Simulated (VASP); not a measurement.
Here is a VASP 6.6.1 calculation.

File INCAR:

```
  PREC = Accurate
  ENCUT = 600
  EDIFF = 1E-6
  ISMEAR = 0
  SIGMA = 0.1
  LREAL = F
  LASPH = T
  NELM = 60
  ALGO = Fast
  ISIF = 3
  LWAVE = F
  LCHARG = F
  IBRION = 2
  NSW = 100
  EDIFFG = -0.002
```

KPOINTS

```
regular mesh
0
Gamma
  10 10 8
```

Contents of POSCAR:

```
Ga
1.0
    2.2160233300     -3.7989918400      0.0000000000
    2.2160233300      3.7989918400      0.0000000000
    0.0000000000      0.0000000000      4.5555035300
Ga
4
Direct
    0.6556957200      0.3443042800      0.4154013900
    0.8443042800      0.1556957200      0.9154013900
    0.3443042800      0.6556957200      0.5845986100
    0.1556957200      0.8443042800      0.0845986100
```

Potentials or basis: VASP PAW LDA potentials, release 64 (Ga_d).

Command:

```console
$ cat potpaw_LDA.64/Ga_d/POTCAR > POTCAR
$ mpirun -np 1 vasp_std > vasp.out
```

Task: What does it give for the relaxed cell?

Result: a = 4.355 Å, b = 4.355 Å, c = 4.419 Å, α = 90.00°, β = 90.00°, γ = 118.45°.

Task: What does it give for the band gap on the k mesh?

Result: Zero (bands 26 and 27 overlap by 1.50 eV).

Task: What does it give for the relaxed volume?

Result: 18.42 Å³/atom.

Final structure:
```xyz
4
Lattice="2.2284 -3.7417 0.0000 2.2284 3.7417 0.0000 0.0000 0.0000 4.4191" Properties=species:S:1:pos:R:3 pbc="T T T"
Ga    2.2284   -1.1679    1.8339
Ga    2.2284   -2.5738    4.0434
Ga    2.2284    1.1679    2.5852
Ga    2.2284    2.5738    0.3756
```

Timing: the LDA cell relaxation behind this (4 atoms in its input) needed 39 min (wall time) on one MPI rank of Intel Xeon 6975P-C (Granite Rapids). The host was shared with other jobs.
